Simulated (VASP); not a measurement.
# Cu (Fm-3m) in VASP: notebook

Runs on Cu. Level: LDA. Tasks: relaxation of cell and atoms, single point.

All numbers are computed with VASP 6.6.1; they aren't measurements. Logs are shortened: lines on timing, memory, paths and dates and some standing lists are left out, and cuts for length are marked.

### Step 1. The cell of the first run

The structure is cubic, space group Fm-3m (No. 225). Conventional cell: a = 3.615 Å, b = 3.615 Å, c = 3.615 Å, α = 90.00°, β = 90.00°, γ = 90.00°. Cu (site symmetry m-3m) has 12 Cu at 2.56 Å within 3.4 Å.

### Step 2. Relaxation of cell and atoms, LDA

Contents of INCAR:

```
SYSTEM = Cu
PREC = Accurate
ENCUT = 600
EDIFF = 1E-7
ISMEAR = -1
SIGMA = 0.08
LREAL = .False.
LASPH = .True.
NELM = 120
ALGO = Normal
ISIF = 3
LWAVE = .False.
LCHARG = .False.
IBRION = 2
NSW = 60
EDIFFG = -0.005
GGA_COMPAT = .False.
NELMIN = 4
```

Contents of KPOINTS:

```
Automatic mesh
0
Gamma
  21 21 21
  0 0 0
```

Contents of POSCAR:

```
Cu
1.0
    0.0000000000      1.8074791684      1.8074791684
    1.8074791684      0.0000000000      1.8074791684
    1.8074791684      1.8074791684      0.0000000000
Cu
1
Direct
    0.0000000000      0.0000000000      0.0000000000
```

Potentials or basis: VASP PAW LDA potentials, release 64 (Cu).

On the command line:

```sh
cat potpaw_LDA.64/Cu/POTCAR > POTCAR
mpirun -np 1 vasp_std > vasp.out
```

OUTCAR:

```text
SYSTEM = Cu
   PREC = Accurate
   ENCUT = 600
   EDIFF = 1E-7
   ISMEAR = -1
   LREAL = .False.
   LASPH = .True.
   NELM = 120
   ISIF = 3
   IBRION = 2
   NSW = 60
   EDIFFG = -0.005
   NELMIN = 4

 ion  position               nearest neighbor table
   1  0.000  0.000  0.000-

  LATTYP: Found a face centered cubic cell.
 ALAT       =     3.6149583368

  Lattice vectors:

 A1 = (   0.0000000000,   1.8074791684,   1.8074791684)
 A2 = (   1.8074791684,   0.0000000000,   1.8074791684)
 A3 = (   1.8074791684,   1.8074791684,   0.0000000000)

Analysis of symmetry for initial positions (statically):
=====================================================================
 Subroutine PRICEL returns:
 Original cell was already a primitive cell.

 Routine SETGRP: Setting up the symmetry group for a
 face centered cubic supercell.

 Subroutine GETGRP returns: Found 48 space group operations
 (whereof 48 operations were pure point group operations)
 out of a pool of 48 trial point group operations.

The static configuration has the point symmetry O_h .

Analysis of symmetry for dynamics (positions and initial velocities):
=====================================================================
 Subroutine PRICEL returns:
 Original cell was already a primitive cell.

 Routine SETGRP: Setting up the symmetry group for a
 face centered cubic supercell.

 Subroutine GETGRP returns: Found 48 space group operations
 (whereof 48 operations were pure point group operations)
 out of a pool of 48 trial point group operations.

The dynamic configuration has the point symmetry O_h .

 Subroutine INISYM returns: Found 48 space group operations
 (whereof 48 operations are pure point group operations),
 and found     1 'primitive' translations

----------------------------------------------------------------------------------------

                                     Primitive cell

  volume of cell :      11.8100

  direct lattice vectors                    reciprocal lattice vectors
     0.000000000  1.807479168  1.807479168    -0.276628361  0.276628361  0.276628361
     1.807479168  0.000000000  1.807479168     0.276628361 -0.276628361  0.276628361
     1.807479168  1.807479168  0.000000000     0.276628361  0.276628361 -0.276628361

  length of vectors
     2.556161554  2.556161554  2.556161554     0.479134376  0.479134376  0.479134376

  position of ions in fractional coordinates (direct lattice)
     0.000000000  0.000000000  0.000000000

  ion indices of the primitive-cell ions
   primitive index   ion index
                 1           1

----------------------------------------------------------------------------------------

 KPOINTS: Automatic mesh

Automatic generation of k-mesh.
 Grid dimensions read from file:
 generate k-points for:   21   21   21

 Generating k-lattice:

  Cartesian coordinates                     Fractional coordinates (reciprocal lattice)
    -0.013172779  0.013172779  0.013172779     0.047619048  0.000000000  0.000000000
     0.013172779 -0.013172779  0.013172779     0.000000000  0.047619048  0.000000000
     0.013172779  0.013172779 -0.013172779     0.000000000  0.000000000  0.047619048

  Length of vectors
     0.022815923  0.022815923  0.022815923

  Shift w.r.t. Gamma in fractional coordinates (k-lattice)
     0.000000000  0.000000000  0.000000000

 Subroutine IBZKPT returns following result:
 ===========================================

 Found    286 irreducible k-points:

 Following reciprocal coordinates:
            Coordinates               Weight
  0.000000  0.000000  0.000000      1.000000
  0.047619  0.000000  0.000000      8.000000
  0.095238  0.000000  0.000000      8.000000
  0.142857  0.000000  0.000000      8.000000
  0.190476  0.000000  0.000000      8.000000
  0.238095  0.000000  0.000000      8.000000
[... 16 lines left out ...]
 -0.428571  0.047619  0.000000     24.000000
 -0.380952  0.047619  0.000000     24.000000
 [... further k-points ...]
   k-points           NKPTS =    286   k-points in BZ     NKDIM =    286   number of bands    NBANDS=      9
   number of dos      NEDOS =    301   number of ions     NIONS =      1
   total plane-waves  NPLWV =   8000
   dimension x,y,z NGX =    20 NGY =   20 NGZ =   20
   dimension x,y,z NGXF=    40 NGYF=   40 NGZF=   40
   ions per type =               1
   NGX,Y,Z   is equivalent  to a cutoff of  13.01, 13.01, 13.01 a.u.
   NGXF,Y,Z  is equivalent  to a cutoff of  26.01, 26.01, 26.01 a.u.
 SYSTEM =  Cu
   PREC   = accura    normal or accurate (medium, high low for compatibility)
   ISTART =      0    job   : 0-new  1-cont  2-samecut
   ICHARG =      2    charge: 1-file 2-atom 10-const
   ISPIN  =      1    spin polarized calculation?
   LNONCOLLINEAR =      F non collinear calculations
   LSORBIT =      F    spin-orbit coupling
   LASPH  =      T    aspherical Exc in radial PAW
   ENCUT  =  600.0 eV  44.10 Ry    6.64 a.u.   5.11  5.11  5.11*2*pi/ulx,y,z
   NELM   =    120;   NELMIN=  4; NELMDL= -5     # of ELM steps
   EDIFF  = 0.1E-06   stopping-criterion for ELM
   LREAL  =      F    real-space projection
   EDIFFG = -.5E-02   stopping-criterion for IOM
   NSW    =     60    number of steps for IOM
   IBRION =      2    ionic relax: 0-MD 1-quasi-New 2-CG
   NFREE  =      1    steps in history (QN), initial steepest desc. (CG)
   ISIF   =      3    stress and relaxation
   ISYM   =      2    0-nonsym 1-usesym 2-fastsym
   POTIM  = 0.5000    time-step for ionic-motion
   TEBEG  =    0.0;   TEEND  =   0.0 temperature during run
   PSTRESS=    0.0 pullay stress
   NELECT =      11.0000    total number of electrons
   NUPDOWN=      -1.0000    fix difference up-down
   EMIN   =  10.00;   EMAX   =-10.00  energy-range for DOS
   EFERMI =   0.00;   METHOD = LEGACY
   ISMEAR =    -1;   SIGMA  =   0.08  broadening in eV -4-tet -1-fermi 0-gaus
   EFERMI_NEDOS =   21; number of points for ismear=-14 and -15
   IALGO  =     38    algorithm
   IMIX   =      4    mixing-type and parameters
     AMIX     =   0.40;   BMIX     =  1.00
     AMIX_MAG =   1.60;   BMIX_MAG =  1.00
  volume/ion in A,a.u.               =      11.81        79.70
  Fermi-wavevector in a.u.,A,eV,Ry     =   1.598781  3.021259 34.777880  2.556102
  Thomas-Fermi vector in A             =   2.696177
   LORBIT       =      0    0 simple, 1 ext, 2 COOP (PROOUT), +10 PAW based schemes
   GGA     = CA    functional components
   LHFCALC =     F    Hartree Fock is set to
   AEXX    =    0.0000 exact exchange contribution
   IVDW    =     0    specifies the selected vdW correction
   LEPSILON=     F    determine dielectric tensor
   LRPA    =     F    only Hartree local field effects (RPA)
 conjugate gradient relaxation of ions
 non-spin polarized calculation
  energy-cutoff  :      600.00
  volume of cell :       11.81
 maximum number of plane-waves:       411
   NGX = 11   NGY = 11   NGZ = 11

--------------------------------------- Ionic step        1  -------------------------------------------

 number of electron      11.0000001 magnetization

 Free energy of the ion-electron system (eV)
  ---------------------------------------------------
  ext. energy  EPLUGINS =         0.00000000
  ---------------------------------------------------
  free energy    TOTEN  =        -4.67577269 eV

  energy without entropy =       -4.66842529  energy(sigma->0) =       -4.67209899

------------------------ aborting loop because EDIFF is reached ----------------------------------------

  FORCE on cell =-STRESS in cart. coord.  units (eV):
  Direction    XX          YY          ZZ          XY          YZ          ZX
  --------------------------------------------------------------------------------------
  -------------------------------------------------------------------------------------
  Total       -0.8623433     -0.8623433     -0.8623433     -0.0000000      0.0000000      0.0000000
  in kB     -116.9878855   -116.9878855   -116.9878855     -0.0000000      0.0000000      0.0000000
  external PRESSURE =    -116.9878855 kB  Pullay stress =       0.0000000 kB

 VOLUME and BASIS-vectors are now :
 -----------------------------------------------------------------------------
  energy-cutoff  :      600.00
  volume of cell :       11.81
      direct lattice vectors                 reciprocal lattice vectors
     0.000000000  1.807479168  1.807479168    -0.276628361  0.276628361  0.276628361
     1.807479168  0.000000000  1.807479168     0.276628361 -0.276628361  0.276628361
     1.807479168  1.807479168  0.000000000     0.276628361  0.276628361 -0.276628361
[... 36 lines left out ...]
 POSITION                                       TOTAL-FORCE (eV/Angst)
 -----------------------------------------------------------------------------------
      0.00000      0.00000      0.00000         0.000000     -0.000000      0.000000
 -----------------------------------------------------------------------------------
    total drift:                                0.000000      0.000000      0.000000

  FREE ENERGIE OF THE ION-ELECTRON SYSTEM (eV)
  ---------------------------------------------------
  free  energy   TOTEN  =        -4.6934563844 eV

  energy  without entropy=       -4.6870083673  energy(sigma->0) =       -4.69023238

--------------------------------------- Ionic step        3  -------------------------------------------

 number of electron      11.0000001 magnetization

 Free energy of the ion-electron system (eV)
  ---------------------------------------------------
  ext. energy  EPLUGINS =         0.00000000
  ---------------------------------------------------
  free energy    TOTEN  =        -4.71032732 eV

  energy without entropy =       -4.70350936  energy(sigma->0) =       -4.70691834

 E-fermi :   8.3840     XC(G=0): -13.5573

 val. band max:        8.3083217377   @ k =   0.4762   0.2857   0.0476
 cond. band min:       8.3967499247   @ k =  -0.3333   0.1905   0.0000
 fundamental gap:      0.0884281870
 Fermi energy:         8.3839573687

 k-point     1 :       0.0000    0.0000    0.0000
  band No.  band energies     occupation
      1      -1.6080      2.00000
      2       5.0151      2.00000
      3       5.0151      2.00000
      4       5.0151      2.00000
      5       5.9580      2.00000
      6       5.9580      2.00000
      7      31.6253      0.00000
      8      34.7072      0.00000
      9      34.7072      0.00000

 k-point     2 :       0.0476    0.0000    0.0000
  band No.  band energies     occupation
      1      -1.5205      2.00000
      2       4.9950      2.00000
      3       5.0330      2.00000
      4       5.0330      2.00000
      5       5.9506      2.00000
      6       5.9506      2.00000
      7      31.2385      0.00000
      8      33.4615      0.00000
      9      34.4272      0.00000
[... 253 lines left out ...]
 k-point    24 :      -0.3810    0.0476    0.0000
  band No.  band energies     occupation
      1       2.5579      2.00000
      2       5.0151      2.00000
      3       5.0593      2.00000
      4       5.6007      2.00000
      5       6.4053      2.00000
      6       6.7725      2.00000
      7      14.8694      0.00000
      8      29.1141      0.00000
      9      31.1291      0.00000

 [... further k-points ...]

------------------------ aborting loop because EDIFF is reached ----------------------------------------

  FORCE on cell =-STRESS in cart. coord.  units (eV):
  Direction    XX          YY          ZZ          XY          YZ          ZX
  --------------------------------------------------------------------------------------
  -------------------------------------------------------------------------------------
  Total       -0.0036237     -0.0036237     -0.0036237      0.0000000     -0.0000000      0.0000000
  in kB       -0.5307666     -0.5307666     -0.5307666      0.0000000     -0.0000000      0.0000000
  external PRESSURE =      -0.5307666 kB  Pullay stress =       0.0000000 kB

 VOLUME and BASIS-vectors are now :
 -----------------------------------------------------------------------------
  energy-cutoff  :      600.00
  volume of cell :       10.94
      direct lattice vectors                 reciprocal lattice vectors
    -0.000000000  1.761882265  1.761882265    -0.283787407  0.283787407  0.283787407
     1.761882265  0.000000000  1.761882265     0.283787407 -0.283787407  0.283787407
     1.761882265  1.761882265  0.000000000     0.283787407  0.283787407 -0.283787407

 POSITION                                       TOTAL-FORCE (eV/Angst)
 -----------------------------------------------------------------------------------
      0.00000      0.00000      0.00000        -0.000000      0.000000      0.000000
 -----------------------------------------------------------------------------------
    total drift:                                0.000000      0.000000      0.000000

  FREE ENERGIE OF THE ION-ELECTRON SYSTEM (eV)
  ---------------------------------------------------
  free  energy   TOTEN  =        -4.7103273197 eV

  energy  without entropy=       -4.7035093576  energy(sigma->0) =       -4.70691834

 reached required accuracy - stopping structural energy minimisation
```

It took 62 s on 1 thread of Intel Xeon 8481C, shared host; peak memory 0.16 GiB.

What came out:

```
Free energy                           : -4.7103 eV
Relaxed volume                        : 10.94 Å³/atom
Relaxed cell                          : a = 2.492 Å, b = 2.492 Å, c = 2.492 Å, α = 60.00°, β = 60.00°, γ = 60.00°
Space group after relaxing (to 0.1 Å) : Fm-3m (No. 225)
Energy gained by relaxing             : 34.6 meV/atom
Ionic steps                           : 3
Pressure after relaxing               : -0.1 GPa
Band gap on the k mesh                : zero (an odd number of electrons rules out a gap without spin polarisation)
```

The path:
| step | energy change (eV) | largest force (eV/Å) | pressure (GPa) | volume (Å³) |
| --- | --- | --- | --- | --- |
| 1 | 0.0000 | 0.0000 | -11.70 | 11.81 |
| 2 | -0.0177 | 0.0000 | 10.56 | 10.40 |
| 3 | -0.0346 | 0.0000 | -0.05 | 10.94 |

Final structure:
```
Cu
1.0
     0.00000    1.76188    1.76188
     1.76188    0.00000    1.76188
     1.76188    1.76188    0.00000
Cu
1
Direct
  0.00000 0.00000 0.00000
```

### Step 3. Single point, LDA

This run uses another cell than the first one, of 10.88 Å³/atom.

Contents of INCAR:

```
PREC = Accurate
ENCUT = 600
EDIFF = 1E-6
ISMEAR = -1
SIGMA = 0.08
LREAL = F
LASPH = T
NELM = 120
ALGO = Normal
ISIF = 2
LWAVE = F
LCHARG = F
GGA = CA
NBANDS = 12
GGA_COMPAT = F
```

Contents of KPOINTS:

```
Automatic mesh
0
Gamma
  21 21 21
```

Contents of POSCAR:

```
Cu
1.0
    0.0000000000      1.7589610624      1.7589610624
    1.7589610624      0.0000000000      1.7589610624
    1.7589610624      1.7589610624      0.0000000000
Cu
1
Direct
    0.0000000000      0.0000000000      0.0000000000
```

Potentials or basis: VASP PAW LDA potentials, release 64 (Cu).

On the command line:

```sh
cat potpaw_LDA.64/Cu/POTCAR > POTCAR
mpirun -np 1 vasp_std > vasp.out
```

Run time: 33 s. Hardware: 1 thread of Intel Xeon (Emerald Rapids), shared host; peak memory 0.15 GiB.

It converged, with:

* Free energy: -4.7098 eV
* Pressure: 0.9 GPa
* Band gap on the k mesh: zero (an odd number of electrons rules out a gap without spin polarisation)

Levels at points of the mesh, in eV from the Fermi level:
| k point | band 3 | band 4 | band 5 | band 6 | band 7 | band 8 | band 9 | band 10 |
| --- | --- | --- | --- | --- | --- | --- | --- | --- |
| (0.00, 0.00, 0.00) | -3.39 | -3.39 | -2.44 | -2.44 | 23.28 | 26.40 | 26.40 | 26.40 |

The gap in the log of VASP goes by the Fermi energy; the results here count the filled bands.